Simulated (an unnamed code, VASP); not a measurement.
As: VASP beside the unnamed code

Contents of INCAR:

```
PREC = Accurate ; ENCUT = 400
EDIFF = 1E-6 ; ISMEAR = 0
SIGMA = 0.04 ; LREAL = False
LASPH = True ; NELM = 120
ALGO = Normal ; ISIF = 2
LWAVE = False ; LCHARG = False
LDIPOL = True ; IDIPOL = 3
DIPOL = 0.5 0.5 0.581 ; GGA = RE
IVDW = 12 ; NBANDS = 24
GGA_COMPAT = False ; NELMDL = -8
```

The input KPOINTS:

```
Automatic mesh
0
Gamma
  6 6 1
```

Contents of POSCAR:

```
As
1.0
    6.1836484607      0.0000000000      0.0000000000
   -3.0918242303      5.3551966550      0.0000000000
    0.0000000000      0.0000000000     19.6000000000
As
6
Direct
    0.6666670000      0.6666670000      0.5451001140
    0.3346270106      0.9966205628      0.5450908442
    1.0049419854      0.3343843279      0.5450939006
    0.3354780474      0.3307541072      0.6166405962
    1.0002240093      0.6658082382      0.6165253904
    0.6705372706      1.0011000051      0.6165781368
```

Input for the unnamed code:

```yaml
crystal:
  lattice:
    - [6.1836484607, 0.0, 0.0]
    - [-3.0918242303, 5.355196655, 0.0]
    - [0.0, 0.0, 19.6]
  atoms:
    - { symbol: As, position: [0.666667, 0.666667, 0.545100114] }
    - { symbol: As, position: [0.3346270106, 0.9966205628, 0.5450908442] }
    - { symbol: As, position: [1.0049419854, 0.3343843279, 0.5450939006] }
    - { symbol: As, position: [0.3354780474, 0.3307541072, 0.6166405962] }
    - { symbol: As, position: [1.0002240093, 0.6658082382, 0.6165253904] }
    - { symbol: As, position: [0.6705372706, 1.0011000051, 0.6165781368] }
basis:
  ecutwfc: 420
kpoints:
  mp_grid: { grid: [6, 6, 1] }
hamiltonian:
  xc: revpbe
  dispersion: d3bj
  pseudopotentials: { kind: paw, paw: { folder: soft_1 } }
scf:
  occupations: { method: gaussian, width: 0.04 }
  n_extra_bands: 8
  max_iter: 160
output:
  forces: true
  eigenvalues: true
  write_density: true
  write_potential: true
  elf: true
  volumetric_format: npy
efield:
  axis: 3
  dipole_correction: true
```

Alike in both runs: task single point; functional revPBE; dispersion D3(BJ); k mesh 6 × 6 × 1; occupations gaussian, width 0.04 eV; no spin polarisation.

|  | VASP | unnamed code |
| --- | --- | --- |
| version | VASP 6.6.1 | unnamed code |
| potentials or method | VASP PAW PBE potentials, release 64 (As) | scalar-relativistic, plane waves, PAW |
| plane-wave cutoff (eV) | 400 | 420 |
| valence electrons in the cell | 30 | 90 |

VASP gave:

| Quantity | Value |
| --- | --- |
| gap on the k mesh at the Fermi level (eV) | 1.57 |
| least direct gap on the mesh (eV) | 1.89 |
| rms of the force components (eV/Å) | 0.073 |

Question: What did the unnamed code give for the same quantities?

Answer: gap on the k mesh at the Fermi level (eV): 1.56; least direct gap on the mesh (eV): 1.87; rms of the force components (eV/Å): 0.041.

VASP's potentials were made for PBE, not for revPBE. Atom by atom the forces differ by 0.046 eV/Å (rms over components). VASP's potentials hold 30 valence electrons a cell and the unnamed code's 90, so a difference there can come from the potentials and not from the codes. The unnamed code's warnings: xc potential rough in thin density.

Time and hardware:

- unnamed code: 9 s of wall time on 4 threads of an Intel Xeon 6975P-C (Granite Rapids), started by `dft run input.yaml --threads 4 --pin off --max-ram 10240MiB --backend cpu --events-out ev --progress --plain --runs-dir out`.

Each time is that of a single run on a host shared with other jobs, which can slow it. A time includes anything else that the run computed. The unnamed code was a development build. These times show the scale of the cost.
